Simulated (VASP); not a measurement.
# V2F3 (R-3c) in VASP: single point with LDA

Aim: the single point of V2F3 with LDA.

Everything below comes from runs of VASP 6.6.1. Logs are shortened: lines on timing, memory, paths and dates and some standing lists are left out, and cuts for length are marked.

### Step 1. The cell of the first run

Symmetry: R-3c, No. 167, trigonal system. The conventional cell has a = 4.822 Å, b = 4.822 Å, c = 13.160 Å, α = 90.00°, β = 90.00°, γ = 120.00°. Within 3.0 Å of F (site symmetry 2) lie 4 V at 1.88 to 1.99 Å and 12 F at 2.55 to 2.91 Å. Within 2.5 Å of V (site symmetry 3) lie 6 F at 1.88 to 1.99 Å.

### Step 2. Single point, LDA

Contents of INCAR:

```
PREC = Accurate
ENCUT = 520
EDIFF = 1E-6
ISMEAR = -1
SIGMA = 0.1
LREAL = F
LASPH = T
NELM = 60
ALGO = Normal
ISIF = 2
LWAVE = F
LCHARG = F
GGA = CA
NBANDS = 58
```

Contents of KPOINTS:

```
regular mesh
0
Gamma
  8 8 8
```

Contents of POSCAR:

```
V2F3
1.0
    2.4112444400      4.1763952900      0.0000000000
   -2.4112444400      4.1763952900      0.0000000000
    0.0000000000     -2.7842631900      4.3868146200
F V
6 4
Direct
    0.5552000000      0.9448000000      0.7500000000
    0.2500000000      0.5552000000      0.7500000000
    0.9448000000      0.2500000000      0.7500000000
    0.4448000000      0.0552000000      0.2500000000
    0.7500000000      0.4448000000      0.2500000000
    0.0552000000      0.7500000000      0.2500000000
    0.3523000000      0.3523000000      0.0569000000
    0.1477000000      0.1477000000      0.4431000000
    0.6477000000      0.6477000000      0.9431000000
    0.8523000000      0.8523000000      0.5569000000
```

Potentials or basis: VASP PAW LDA potentials, release 64 (F, V_sv).

Command:

```sh
$ cat potpaw_LDA.64/F/POTCAR potpaw_LDA.64/V_sv/POTCAR > POTCAR
$ mpirun -np 1 vasp_std > vasp.out
```

OUTCAR:

```text
PREC = Accurate
   ENCUT = 520
   EDIFF = 1E-6
   ISMEAR = -1
   LREAL = F
   LASPH = T
   NELM = 60
   ISIF = 2
   GGA = CA

 ion  position               nearest neighbor table
   1  0.555  0.945  0.750-   9 1.88  10 1.88   7 1.99   8 1.99
   2  0.250  0.555  0.750-   9 1.88  10 1.88   7 1.99   8 1.99
   3  0.945  0.250  0.750-  10 1.88   9 1.88   8 1.99   7 1.99
   4  0.445  0.055  0.250-   7 1.88   8 1.88   9 1.99  10 1.99
   5  0.750  0.445  0.250-   7 1.88   8 1.88   9 1.99  10 1.99
   6  0.055  0.750  0.250-   8 1.88   7 1.88  10 1.99   9 1.99
   7  0.352  0.352  0.057-   5 1.88   4 1.88   6 1.88   2 1.99   3 1.99   1 1.99   8 2.69   9 2.83
                             9 2.83   9 2.83
   8  0.148  0.148  0.443-   6 1.88   4 1.88   5 1.88   3 1.99   2 1.99   1 1.99   7 2.69  10 2.83
                            10 2.83  10 2.83
   9  0.648  0.648  0.943-   2 1.88   1 1.88   3 1.88   5 1.99   6 1.99   4 1.99  10 2.69   7 2.83
                             7 2.83   7 2.83
  10  0.852  0.852  0.557-   3 1.88   1 1.88   2 1.88   6 1.99   5 1.99   4 1.99   9 2.69   8 2.83
                             8 2.83   8 2.83

  LATTYP: Found a trigonal (rhomboedric) cell.
 ALAT       =     5.1957938800
 COS(alpha) =     0.5692665040

  Lattice vectors:

 A1 = (   2.4112444400,   1.3921321000,   4.3868146200)
 A2 = (  -2.4112444400,   1.3921321000,   4.3868146200)
 A3 = (   0.0000000000,  -2.7842631900,   4.3868146200)

Analysis of symmetry for initial positions (statically):
=====================================================================
 Subroutine PRICEL returns:
 Original cell was already a primitive cell.

 Routine SETGRP: Setting up the symmetry group for a
 trigonal (rhombohedral) supercell.

 Subroutine GETGRP returns: Found 12 space group operations
 (whereof  6 operations were pure point group operations)
 out of a pool of 12 trial point group operations.

The static configuration has the point symmetry S_6 .
 The point group associated with its full space group is D_3d.

Analysis of symmetry for dynamics (positions and initial velocities):
=====================================================================
 Subroutine PRICEL returns:
 Original cell was already a primitive cell.

 Routine SETGRP: Setting up the symmetry group for a
[... 127 lines left out ...]
   IBRION =     -1    ionic relax: 0-MD 1-quasi-New 2-CG
   NFREE  =      0    steps in history (QN), initial steepest desc. (CG)
   ISIF   =      2    stress and relaxation
   ISYM   =      2    0-nonsym 1-usesym 2-fastsym
   POTIM  = 0.5000    time-step for ionic-motion
   TEBEG  =    0.0;   TEEND  =   0.0 temperature during run
   PSTRESS=    0.0 pullay stress
   NELECT =      94.0000    total number of electrons
   NUPDOWN=      -1.0000    fix difference up-down
   EMIN   =  10.00;   EMAX   =-10.00  energy-range for DOS
   EFERMI =   0.00;   METHOD = LEGACY
   ISMEAR =    -1;   SIGMA  =   0.10  broadening in eV -4-tet -1-fermi 0-gaus
   EFERMI_NEDOS =   21; number of points for ismear=-14 and -15
   IALGO  =     38    algorithm
   IMIX   =      4    mixing-type and parameters
     AMIX     =   0.40;   BMIX     =  1.00
     AMIX_MAG =   1.60;   BMIX_MAG =  1.00
  volume/ion in A,a.u.               =       8.84        59.62
  Fermi-wavevector in a.u.,A,eV,Ry     =   1.671258  3.158219 38.002462  2.793102
  Thomas-Fermi vector in A             =   2.756612
   LORBIT       =      0    0 simple, 1 ext, 2 COOP (PROOUT), +10 PAW based schemes
   GGA     = CA    functional components
   LHFCALC =     F    Hartree Fock is set to
   AEXX    =    0.0000 exact exchange contribution
   IVDW    =     0    specifies the selected vdW correction
   LEPSILON=     F    determine dielectric tensor
   LRPA    =     F    only Hartree local field effects (RPA)
 non-spin polarized calculation
  energy-cutoff  :      520.00
  volume of cell :       88.35
 maximum number of plane-waves:      2399
   NGX = 17   NGY = 17   NGZ = 19

 number of electron      94.0000008 magnetization

 Free energy of the ion-electron system (eV)
  ---------------------------------------------------
  ext. energy  EPLUGINS =         0.00000000
  ---------------------------------------------------
  free energy    TOTEN  =       -64.18329063 eV

  energy without entropy =      -63.74812474  energy(sigma->0) =      -63.96570768

 E-fermi :  11.2208     XC(G=0): -13.2229

 val. band max:       11.2157029016   @ k =   0.5000   0.3750  -0.0000
 cond. band min:      11.2211700104   @ k =   0.0000   0.0000   0.0000
 fundamental gap:      0.0054671088
 Fermi energy:        11.2207599338

 k-point     1 :       0.0000    0.0000    0.0000
  band No.  band energies     occupation
      1     -52.9197      2.00000
      2     -52.8531      2.00000
      3     -52.8368      2.00000
      4     -52.7949      2.00000
      5     -27.8069      2.00000
      6     -27.7359      2.00000
[... 1453 lines left out ...]
     57      13.0987      0.00000
     58      13.4571      0.00000

 [... further k-points ...]

------------------------ aborting loop because EDIFF is reached ----------------------------------------

  FORCE on cell =-STRESS in cart. coord.  units (eV):
  Direction    XX          YY          ZZ          XY          YZ          ZX
  --------------------------------------------------------------------------------------
  -------------------------------------------------------------------------------------
  Total       27.8245356     27.8245011     24.4734856     -0.0000000      0.0000019     -0.0000000
  in kB      504.5641526    504.5635269    443.7969311     -0.0000000      0.0000341     -0.0000000
  external PRESSURE =     484.3082035 kB  Pullay stress =       0.0000000 kB

 VOLUME and BASIS-vectors are now :
 -----------------------------------------------------------------------------
  energy-cutoff  :      520.00
  volume of cell :       88.35
      direct lattice vectors                 reciprocal lattice vectors
     2.411244440  4.176395290  0.000000000     0.207361805  0.119720468  0.075985270
    -2.411244440  4.176395290  0.000000000    -0.207361805  0.119720468  0.075985270
     0.000000000 -2.784263190  4.386814620     0.000000000  0.000000000  0.227955837

 POSITION                                       TOTAL-FORCE (eV/Angst)
 -----------------------------------------------------------------------------------
     -0.93942      4.17640      3.29011         0.102071      0.000000     -0.000000
     -0.73591      1.27464      3.29011        -0.051035      0.088396      0.000000
      1.67533      2.90176      3.29011        -0.051035     -0.088396      0.000000
      0.93942      1.39213      1.09670        -0.102071     -0.000000      0.000000
      0.73591      4.29389      1.09670         0.051035     -0.088396     -0.000000
     -1.67533      2.66677      1.09670         0.051035      0.088396     -0.000000
      0.00000      2.78426      0.24961         0.000000     -0.000000     -2.372571
      0.00000      0.00000      1.94380         0.000000      0.000000      2.372571
      0.00000      2.78426      4.13720         0.000000      0.000000      2.372571
      0.00000      5.56853      2.44302         0.000000     -0.000000     -2.372571
 -----------------------------------------------------------------------------------
    total drift:                               -0.000000     -0.000000      0.000000

  FREE ENERGIE OF THE ION-ELECTRON SYSTEM (eV)
  ---------------------------------------------------
  free  energy   TOTEN  =       -64.1832906278 eV

  energy  without entropy=      -63.7481247409  energy(sigma->0) =      -63.96570768
```

OSZICAR:

```text
N       E                     dE             d eps       ncg     rms          rms(c)
DAV:   1     0.150563611911E+04    0.15056E+04   -0.55268E+04  7652   0.190E+03
DAV:   2     0.882359939554E+02   -0.14174E+04   -0.13553E+04  7738   0.605E+02
DAV:   3    -0.634482475890E+02   -0.15168E+03   -0.14804E+03  8126   0.207E+02
DAV:   4    -0.685465510199E+02   -0.50983E+01   -0.47486E+01  9734   0.338E+01
DAV:   5    -0.686420793316E+02   -0.95528E-01   -0.94652E-01  8846   0.455E+00    0.490E+01
DAV:   6    -0.647020993479E+02    0.39400E+01   -0.38822E+01  9320   0.378E+01    0.221E+01
DAV:   7    -0.642740710560E+02    0.42803E+00   -0.72322E+00  9438   0.194E+01    0.184E+01
DAV:   8    -0.641999624122E+02    0.74109E-01   -0.28756E-01  8824   0.359E+00    0.182E+00
DAV:   9    -0.641832615635E+02    0.16701E-01   -0.12827E-01  9242   0.221E+00    0.415E-01
DAV:  10    -0.641833109113E+02   -0.49348E-04   -0.71349E-03  8872   0.578E-01    0.146E-01
DAV:  11    -0.641832999278E+02    0.10984E-04   -0.42895E-04  9160   0.116E-01    0.757E-02
DAV:  12    -0.641832915444E+02    0.83834E-05   -0.96414E-05  8702   0.617E-02    0.327E-02
DAV:  13    -0.641832906278E+02    0.91662E-06   -0.66908E-06  7866   0.188E-02
   1 F= -.64183291E+02 E0= -.63965708E+02  d E =-.435166E+00
```

Wall time 2.5 min (1 thread of Intel Xeon Platinum 8559C (Emerald Rapids), shared host); peak memory 0.34 GiB.

What came out:

- Free energy: -64.1833 eV
- Pressure: 48.4 GPa
- Largest force: 2.373 eV/Å
- Band gap on the k mesh: zero (bands 47 and 48 overlap by 0.48 eV)

Forces in eV/Å, atoms in the order of the input:
```
F    0.102  0.000  0.000
F   -0.051  0.088  0.000
F   -0.051 -0.088  0.000
F   -0.102  0.000  0.000
F    0.051 -0.088  0.000
F    0.051  0.088  0.000
V    0.000  0.000 -2.373
V    0.000  0.000  2.373
V    0.000  0.000  2.373
V    0.000  0.000 -2.373
```

Caveat: the cell stands under pressure; the run has no spin polarisation; semilocal functionals often make such compounds metallic where correlation or magnetic order opens a gap, which also shifts bond lengths; forces of over 1 eV/Å act on the atoms, so gaps and moduli don't describe the material at rest.
